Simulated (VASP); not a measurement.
Input of a VASP 6.6.1 run:

The input POSCAR:

```
SbP
1.0
    3.4830561628      0.0000000000      0.0000000000
    0.0000000000      3.4830561628      0.0000000000
    0.0000000000      0.0000000000      3.3902637242
Sb P
1 1
Direct
    0.5000000000      0.5000000000      0.5000000000
    0.0000000000      0.0000000000      0.0000000000
```

File INCAR.step1:

```
SYSTEM = SbP
PREC = Accurate ; ENCUT = 520
ISMEAR = 0 ; SIGMA = 0.1
LREAL = .False. ; LASPH = .True.
NELM = 80 ; NBANDS = 12
GGA = PE ; ALGO = Normal
EDIFF = 1E-4 ; LWAVE = .True.
LCHARG = .False.
```

File INCAR.step2:

```
SYSTEM = SbP
PREC = Accurate ; ENCUT = 520
EDIFF = 1E-7 ; ISMEAR = 0
SIGMA = 0.1 ; LREAL = .False.
LASPH = .True. ; NELM = 80
ALGO = Normal ; ISIF = 2
LWAVE = .False. ; LCHARG = .False.
METAGGA = R2SCAN ; LMIXTAU = .True.
NBANDS = 12 ; ISTART = 1
```

File KPOINTS:

```
Automatic mesh
0
Gamma
  6 6 4
  0 0 0
```

Potentials or basis: VASP PAW PBE potentials, release 64 (Sb, P).

Command:

```bash
$ cat potpaw_PBE.64/Sb/POTCAR potpaw_PBE.64/P/POTCAR > POTCAR
$ cp INCAR.step1 INCAR
$ mpirun -np 1 vasp_std > vasp.out
$ cp INCAR.step2 INCAR
$ mpirun -np 1 vasp_std > vasp.out
```

(1) Predict the band gap on the k mesh.

(2) Estimate the pressure.

Answers

(1) zero (bands 5 and 6 overlap by 4.18 eV).

(2) -0.2 GPa.

Caveat: the k points lie up to 0.46 Å⁻¹ apart, too coarse for converged energies and pressures of a metal; the PAW data sets were made with another functional, which shifts forces and pressure a little; spin-orbit coupling is left out, which moves the levels of the heavy elements.

The r2SCAN single point behind this (2 atoms in its input) took 1.8 min of wall time on one MPI rank of Intel Xeon 8259CL. The host was shared, so the time is rough.
